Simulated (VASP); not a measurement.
Write the native input for VASP 6.6.1 that does the following.

```yaml
Task: single point
Functional: r2SCAN
Potentials_or_basis: VASP PAW PBE potentials, release 64 (Ga_d, N)
Cutoff: 520 eV
k_mesh: 12 × 12 × 12
Occupations: gaussian, width 0.05 eV
Spin: no spin polarisation
Dipole_correction: no
Further_INCAR_settings: ALGO = Normal; EDIFF = 1e-07; NBANDS = 16
```

The system is GaN.

```
Ga N
1.0
     0.54819    2.55376    2.55376
     2.55376    0.54819    2.55376
     2.55376    2.55376    0.54819
Ga N
1 1
Direct
  0.00000 0.00000 0.00000
  0.75000 0.75000 0.75000
```

This cell differs from its parent crystal: ratio of the length along [111] to the lengths across it x 1.41, volume and fractional coordinates fixed.

One way to write it, as run:

POSCAR

```
GaN
1.0
    0.5481887746      2.5537574621      2.5537574621
    2.5537574621      0.5481887746      2.5537574621
    2.5537574621      2.5537574621      0.5481887746
Ga N
1 1
Direct
    0.0000000000      0.0000000000      0.0000000000
    0.7500000000      0.7500000000      0.7500000000
```

INCAR.step1

```
SYSTEM = GaN
PREC = Accurate ; ENCUT = 520
ISMEAR = 0 ; SIGMA = 0.05
LREAL = .False. ; LASPH = .True.
NELM = 100 ; NBANDS = 16
GGA = PE ; ALGO = Normal
EDIFF = 1E-4 ; LWAVE = .True.
LCHARG = .False.
```

INCAR.step2

```
SYSTEM = GaN
PREC = Accurate ; ENCUT = 520
EDIFF = 1E-7 ; ISMEAR = 0
SIGMA = 0.05 ; LREAL = .False.
LASPH = .True. ; NELM = 100
ALGO = Normal ; ISIF = 2
LWAVE = .False. ; LCHARG = .True.
METAGGA = R2SCAN ; LMIXTAU = .True.
LELF = .True. ; LVHAR = .True.
NBANDS = 16 ; ISTART = 1
```

KPOINTS

```
regular mesh
0
Gamma
  12 12 12
  0 0 0
```

Potentials or basis: VASP PAW PBE potentials, release 64 (Ga_d, N).

Run with:

```console
$ cat potpaw_PBE.64/Ga_d/POTCAR potpaw_PBE.64/N/POTCAR > POTCAR
$ cp INCAR.step1 INCAR
$ mpirun -np 1 vasp_std > vasp.out
$ cp INCAR.step2 INCAR
$ mpirun -np 1 vasp_std > vasp.out
```

It gave:

* Pressure: 28.0 GPa
* Largest force: 0.325 eV/Å
* Band gap on the k mesh: zero (band 9 reaches 5.95 eV, above the bottom of band 10 at 5.78 eV)

Caveat: the PAW data sets were made with another functional, which shifts forces and pressure a little.

Wall time 3.7 min on 1 thread of Intel(R) Xeon(R) Platinum 8488C (Sapphire Rapids) (shared host), peak memory 0.21 GiB.
